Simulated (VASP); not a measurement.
Crystal: PN.

```
P N
1.0
     2.61647    0.00000    0.00000
     0.00000    2.61647    0.00000
     0.00000    0.00000    2.71790
P N
1 1
Direct
  0.00000 0.00000 0.00000
  0.50000 0.50000 0.50000
```

The cell was generated, and may not be a known phase.

* Program: VASP 6.6.1
* Task: relaxation of cell and atoms
* Functional: PBE
* Dispersion: D3(BJ)
* Potentials or basis: VASP PAW PBE potentials, release 64 (P, N)
* Cutoff: 600 eV
* k mesh: 6 × 6 × 6
* Occupations: gaussian, width 0.1 eV
* Spin: no spin polarisation

At the start: pressure 0.4 GPa; volume 9.30 Å³/atom.

Question: How do energy, volume and symmetry change on relaxing?

Answer: Over 6 steps the energy falls by 12.2 meV/atom and the volume is 9.18 Å³/atom (-1.3 %); space group P4/mmm (No. 123, to 0.1 Å) before, Pm-3m (No. 221, to 0.1 Å).

The path:
| step | energy change (eV) | largest force (eV/Å) | pressure (GPa) | volume (Å³) |
| --- | --- | --- | --- | --- |
| 1 | 0.0000 | 0.0000 | 0.35 | 18.61 |
| 2 | -0.0222 | 0.0000 | -2.41 | 18.65 |
| 3 | -0.0223 | 0.0000 | -2.44 | 18.66 |
| 4 | -0.0232 | 0.0000 | 1.09 | 18.28 |
| 5 | -0.0241 | 0.0000 | -0.43 | 18.43 |
| 6 | -0.0243 | 0.0000 | 0.22 | 18.36 |

Final structure:
```cif
data_structure
_symmetry_space_group_name_H-M 'P 1'
_symmetry_Int_Tables_number 1
_cell_length_a 2.6369
_cell_length_b 2.6369
_cell_length_c 2.6408
_cell_angle_alpha 90.000
_cell_angle_beta 90.000
_cell_angle_gamma 90.000
_cell_volume 18.36
loop_
_atom_site_label
_atom_site_type_symbol
_atom_site_fract_x
_atom_site_fract_y
_atom_site_fract_z
_atom_site_occupancy
P1 P 0.00000 0.00000 0.00000 1
N1 N 0.50000 0.50000 0.50000 1
```

Caveat: the k points lie up to 0.40 Å⁻¹ apart in the final cell, too coarse for converged energies and pressures of a metal.

Time and hardware: the PBE+D3(BJ) cell relaxation behind this (2 atoms in its input) took 18 s (wall time) on one MPI rank of Intel Xeon 8259CL. Command: `mpirun -np 1 vasp_std > vasp.out`. The host was shared, so the time is rough.
